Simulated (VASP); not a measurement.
# In3Se2 (P6/mmm) in VASP: single point with PBE

Aim: the single point of In3Se2 with PBE.

Everything below comes from runs of VASP 6.6.1. Logs are shortened: lines on timing, memory, paths and dates and some standing lists are left out, and cuts for length are marked.

### Step 1. The cell of the first run

The structure is hexagonal, space group P6/mmm (No. 191). The conventional cell has a = 7.189 Å, b = 7.189 Å, c = 4.429 Å, α = 90.00°, β = 90.00°, γ = 120.00°. Within 4.0 Å of In (site symmetry mmm) lie 4 Se at 3.03 Å and 4 In at 3.59 Å. Within 4.2 Å of Se (site symmetry -6m2) lie 6 In at 3.03 Å and 3 Se at 4.15 Å.

The cell was generated, and may not be a known phase.

### Step 2. Single point, PBE

Contents of INCAR:

```
SYSTEM = In3Se2
PREC     = Accurate       ! precision mode
ENCUT    = 500            ! plane-wave cutoff, eV
EDIFF    = 1E-6           ! SCF threshold, eV
ISMEAR   = 0              ! smearing method
SIGMA    = 0.2            ! smearing width, eV
LREAL    = .False.        ! projectors in reciprocal space
LASPH    = .True.         ! aspherical terms in the spheres
NELM     = 120            ! most SCF steps
ALGO     = Normal         ! electronic algorithm
ISIF     = 2              ! what is computed and relaxed
LWAVE    = .False.        ! write WAVECAR
LCHARG   = .False.        ! write CHGCAR
GGA      = PE             ! functional
NBANDS   = 34             ! bands
GGA_COMPAT= .False.
```

Contents of KPOINTS:

```
Automatic mesh
0
Gamma
  3 3 4
  0 0 0
```

Contents of POSCAR:

```
In3Se2
1.0
    7.1891173939     -0.0000000031      0.0000000000
   -3.5945586943      6.2259582955      0.0000000000
    0.0000000000      0.0000000000      4.4289474164
In Se
3 2
Direct
    0.5000000000      0.0000000000      0.0000000000
    0.0000000000      0.5000000000      0.0000000000
    0.5000000000      0.5000000000      0.0000000000
    0.3333333333      0.6666666667      0.5000000000
    0.6666666667      0.3333333333      0.5000000000
```

Potentials or basis: VASP PAW PBE potentials, release 64 (In_d, Se).

Run with:

```console
cat potpaw_PBE.64/In_d/POTCAR potpaw_PBE.64/Se/POTCAR > POTCAR
mpirun -np 1 vasp_std > vasp.out
```

OUTCAR:

```text
SYSTEM = In3Se2
   PREC = Accurate
   ENCUT = 500
   EDIFF = 1E-6
   ISMEAR = 0
   LREAL = .False.
   LASPH = .True.
   NELM = 120
   ISIF = 2
   GGA = PE

 ion  position               nearest neighbor table
   1  0.500  0.000  0.000-   4 3.03   5 3.03   4 3.03   5 3.03   2 3.59   2 3.59   3 3.59   3 3.59

   2  0.000  0.500  0.000-   4 3.03   5 3.03   4 3.03   5 3.03   3 3.59   3 3.59   1 3.59   1 3.59

   3  0.500  0.500  0.000-   4 3.03   5 3.03   4 3.03   5 3.03   2 3.59   2 3.59   1 3.59   1 3.59

   4  0.333  0.667  0.500-   2 3.03   2 3.03   1 3.03   1 3.03   3 3.03   3 3.03
   5  0.667  0.333  0.500-   2 3.03   2 3.03   1 3.03   1 3.03   3 3.03   3 3.03

  LATTYP: Found a hexagonal cell.
 ALAT       =     7.1891173939
 C/A-ratio  =     0.6160627479

  Lattice vectors:

 A1 = (   7.1891173939,  -0.0000000031,   0.0000000000)
 A2 = (  -3.5945586943,   6.2259582955,   0.0000000000)
 A3 = (   0.0000000000,   0.0000000000,   4.4289474164)

Analysis of symmetry for initial positions (statically):
=====================================================================
 Subroutine PRICEL returns:
 Original cell was already a primitive cell.

 Routine SETGRP: Setting up the symmetry group for a
 hexagonal supercell.

 Subroutine GETGRP returns: Found 24 space group operations
 (whereof 24 operations were pure point group operations)
 out of a pool of 24 trial point group operations.

The static configuration has the point symmetry D_6h.

Analysis of symmetry for dynamics (positions and initial velocities):
=====================================================================
 Subroutine PRICEL returns:
 Original cell was already a primitive cell.

 Routine SETGRP: Setting up the symmetry group for a
 hexagonal supercell.

 Subroutine GETGRP returns: Found 24 space group operations
 (whereof 24 operations were pure point group operations)
 out of a pool of 24 trial point group operations.

The dynamic configuration has the point symmetry D_6h.

 Subroutine INISYM returns: Found 24 space group operations
 (whereof 24 operations are pure point group operations),
 and found     1 'primitive' translations

----------------------------------------------------------------------------------------

                                     Primitive cell

  volume of cell :     198.2359

  direct lattice vectors                    reciprocal lattice vectors
     7.189117394 -0.000000003  0.000000000     0.139099134  0.080308922  0.000000000
    -3.594558694  6.225958295  0.000000000     0.000000000  0.160617844  0.000000000
     0.000000000  0.000000000  4.428947416     0.000000000  0.000000000  0.225787282

  length of vectors
     7.189117394  7.189117394  4.428947416     0.160617844  0.160617844  0.225787282

  position of ions in fractional coordinates (direct lattice)
     0.500000000  0.000000000  0.000000000
     0.000000000  0.500000000  0.000000000
     0.500000000  0.500000000  0.000000000
     0.333333333  0.666666667  0.500000000
     0.666666667  0.333333333  0.500000000

  ion indices of the primitive-cell ions
   primitive index   ion index
                 1           1
                 2           2
                 3           3
                 4           4
                 5           5

----------------------------------------------------------------------------------------

 KPOINTS: Automatic mesh

Automatic generation of k-mesh.
 Grid dimensions read from file:
 generate k-points for:    3    3    4

 Generating k-lattice:

  Cartesian coordinates                     Fractional coordinates (reciprocal lattice)
     0.046366378  0.026769641  0.000000000     0.333333333  0.000000000  0.000000000
     0.000000000  0.053539281  0.000000000     0.000000000  0.333333333  0.000000000
     0.000000000  0.000000000  0.056446821     0.000000000  0.000000000  0.250000000

  Length of vectors
     0.053539281  0.053539281  0.056446821

  Shift w.r.t. Gamma in fractional coordinates (k-lattice)
     0.000000000  0.000000000  0.000000000

 Subroutine IBZKPT returns following result:
 ===========================================

 Found      9 irreducible k-points:

 Following reciprocal coordinates:
            Coordinates               Weight
  0.000000  0.000000  0.000000      1.000000
  0.333333 -0.000000  0.000000      6.000000
  0.333333  0.333333  0.000000      2.000000
  0.000000  0.000000  0.250000      2.000000
  0.333333 -0.000000  0.250000     12.000000
  0.333333  0.333333  0.250000      4.000000
  0.000000  0.000000  0.500000      1.000000
  0.333333 -0.000000  0.500000      6.000000
  0.333333  0.333333  0.500000      2.000000
   k-points           NKPTS =      9   k-points in BZ     NKDIM =      9   number of bands    NBANDS=     34
   number of dos      NEDOS =    301   number of ions     NIONS =      5
   total plane-waves  NPLWV =  93312
   dimension x,y,z NGX =    54 NGY =   54 NGZ =   32
   dimension x,y,z NGXF=   108 NGYF=  108 NGZF=   64
   ions per type =               3   2
   NGX,Y,Z   is equivalent  to a cutoff of  12.49, 12.49, 12.01 a.u.
   NGXF,Y,Z  is equivalent  to a cutoff of  24.97, 24.97, 24.02 a.u.
 SYSTEM =  In3Se2
   PREC   = accura    normal or accurate (medium, high low for compatibility)
   ISTART =      0    job   : 0-new  1-cont  2-samecut
   ICHARG =      2    charge: 1-file 2-atom 10-const
   ISPIN  =      1    spin polarized calculation?
   LNONCOLLINEAR =      F non collinear calculations
   LSORBIT =      F    spin-orbit coupling
   LASPH  =      T    aspherical Exc in radial PAW
   ENCUT  =  500.0 eV  36.75 Ry    6.06 a.u.  13.11 13.11  8.07*2*pi/ulx,y,z
   NELM   =    120;   NELMIN=  2; NELMDL= -5     # of ELM steps
   EDIFF  = 0.1E-05   stopping-criterion for ELM
   LREAL  =      F    real-space projection
   EDIFFG = 0.1E-04   stopping-criterion for IOM
   NSW    =      0    number of steps for IOM
   IBRION =     -1    ionic relax: 0-MD 1-quasi-New 2-CG
   NFREE  =      0    steps in history (QN), initial steepest desc. (CG)
   ISIF   =      2    stress and relaxation
   ISYM   =      2    0-nonsym 1-usesym 2-fastsym
   POTIM  = 0.5000    time-step for ionic-motion
   TEBEG  =    0.0;   TEEND  =   0.0 temperature during run
   PSTRESS=    0.0 pullay stress
   NELECT =      51.0000    total number of electrons
   NUPDOWN=      -1.0000    fix difference up-down
   EMIN   =  10.00;   EMAX   =-10.00  energy-range for DOS
   EFERMI =   0.00;   METHOD = LEGACY
   ISMEAR =     0;   SIGMA  =   0.20  broadening in eV -4-tet -1-fermi 0-gaus
   EFERMI_NEDOS =   21; number of points for ismear=-14 and -15
   IALGO  =     38    algorithm
   IMIX   =      4    mixing-type and parameters
     AMIX     =   0.40;   BMIX     =  1.00
     AMIX_MAG =   1.60;   BMIX_MAG =  1.00
  volume/ion in A,a.u.               =      39.65       267.55
  Fermi-wavevector in a.u.,A,eV,Ry     =   1.041208  1.967598 14.750265  1.084114
  Thomas-Fermi vector in A             =   2.175818
   LORBIT       =      0    0 simple, 1 ext, 2 COOP (PROOUT), +10 PAW based schemes
   GGA     = PE    functional components
   LHFCALC =     F    Hartree Fock is set to
   AEXX    =    0.0000 exact exchange contribution
   IVDW    =     0    specifies the selected vdW correction
   LEPSILON=     F    determine dielectric tensor
   LRPA    =     F    only Hartree local field effects (RPA)
 non-spin polarized calculation
 Gauss-broadening in eV      SIGMA  =   0.20
  energy-cutoff  :      500.00
  volume of cell :      198.24
 maximum number of plane-waves:      5076
 NGX is ok and might be reduce to    54

 number of electron      50.9999989 magnetization

 Free energy of the ion-electron system (eV)
  ---------------------------------------------------
  ext. energy  EPLUGINS =         0.00000000
  ---------------------------------------------------
  free energy    TOTEN  =       -15.25912552 eV

  energy without entropy =      -15.20360355  energy(sigma->0) =      -15.23136453

 E-fermi :   2.5089     XC(G=0):  -7.4397

 val. band max:        2.4539407700   @ k =   0.3333  -0.0000   0.5000
 cond. band min:       2.5268665397   @ k =   0.3333   0.3333   0.2500
 fundamental gap:      0.0729257696
 Fermi energy:         2.5089349078

 k-point     1 :       0.0000    0.0000    0.0000
  band No.  band energies     occupation
      1     -12.1107      2.00000
      2     -11.9967      2.00000
      3     -11.9967      2.00000
      4     -11.9405      2.00000
      5     -11.9405      2.00000
      6     -11.9112      2.00000
[... 26 lines left out ...]
     33       7.6164      0.00000
     34       8.7040      0.00000

 k-point     2 :       0.3333   -0.0000    0.0000
  band No.  band energies     occupation
      1     -12.0722      2.00000
      2     -11.9913      2.00000
      3     -11.9738      2.00000
      4     -11.9551      2.00000
      5     -11.9403      2.00000
      6     -11.9100      2.00000
[... 26 lines left out ...]
     33       6.4678      0.00000
     34       7.5155      0.00000

 k-point     3 :       0.3333    0.3333    0.0000
  band No.  band energies     occupation
      1     -12.0215      2.00000
      2     -12.0215      2.00000
      3     -11.9811      2.00000
      4     -11.9413      2.00000
      5     -11.9117      2.00000
      6     -11.9117      2.00000
[... 26 lines left out ...]
     33       7.2885      0.00000
     34       7.2885      0.00000
[... 149 lines left out ...]
 k-point     8 :       0.3333   -0.0000    0.5000
  band No.  band energies     occupation
      1     -12.0816      2.00000
      2     -11.9997      2.00000
      3     -11.9865      2.00000
      4     -11.9525      2.00000
      5     -11.9439      2.00000
      6     -11.9283      2.00000
[... 26 lines left out ...]
     33       7.5852      0.00000
     34       7.5966      0.00000

 k-point     9 :       0.3333    0.3333    0.5000
  band No.  band energies     occupation
      1     -11.9991      2.00000
      2     -11.9991      2.00000
      3     -11.9788      2.00000
      4     -11.9685      2.00000
      5     -11.9685      2.00000
      6     -11.9287      2.00000
[... 26 lines left out ...]
     33       6.5183      0.00000
     34       7.7498      0.00000

------------------------ aborting loop because EDIFF is reached ----------------------------------------

  FORCE on cell =-STRESS in cart. coord.  units (eV):
  Direction    XX          YY          ZZ          XY          YZ          ZX
  --------------------------------------------------------------------------------------
  -------------------------------------------------------------------------------------
  Total        0.0323520      0.0323520     -0.2960929     -0.0000000      0.0000000      0.0000000
  in kB        0.2614745      0.2614745     -2.3930749     -0.0000000      0.0000000      0.0000000
  external PRESSURE =      -0.6233753 kB  Pullay stress =       0.0000000 kB

 VOLUME and BASIS-vectors are now :
 -----------------------------------------------------------------------------
  energy-cutoff  :      500.00
  volume of cell :      198.24
      direct lattice vectors                 reciprocal lattice vectors
     7.189117394 -0.000000003  0.000000000     0.139099134  0.080308922  0.000000000
    -3.594558694  6.225958295  0.000000000     0.000000000  0.160617844  0.000000000
     0.000000000  0.000000000  4.428947416     0.000000000  0.000000000  0.225787282

 POSITION                                       TOTAL-FORCE (eV/Angst)
 -----------------------------------------------------------------------------------
      3.59456     -0.00000      0.00000         0.000000      0.000000      0.000000
     -1.79728      3.11298      0.00000         0.000000      0.000000      0.000000
      1.79728      3.11298      0.00000         0.000000      0.000000      0.000000
      0.00000      4.15064      2.21447        -0.000000      0.000000      0.000000
      3.59456      2.07532      2.21447         0.000000     -0.000000      0.000000
 -----------------------------------------------------------------------------------
    total drift:                                0.000000     -0.000000      0.000000

  FREE ENERGIE OF THE ION-ELECTRON SYSTEM (eV)
  ---------------------------------------------------
  free  energy   TOTEN  =       -15.2591255159 eV

  energy  without entropy=      -15.2036035462  energy(sigma->0) =      -15.23136453
```

It took 78 s on 1 thread of Intel Xeon 8481C, shared host; peak memory 0.3 GiB.

Results:

```yaml
Free_energy: -15.2591 eV
Pressure: -0.1 GPa
Band_gap_on_the_k_mesh: zero (an odd number of electrons rules out a gap without spin polarisation)
```

Stress tensor (GPa, compression positive):
```
 0.03  0.00  0.00
 0.00  0.03  0.00
 0.00  0.00 -0.24
```

Caveat: spin-orbit coupling is left out, which moves the levels of the heavy elements.

The gap in the log of VASP goes by the Fermi energy; the results here count the filled bands.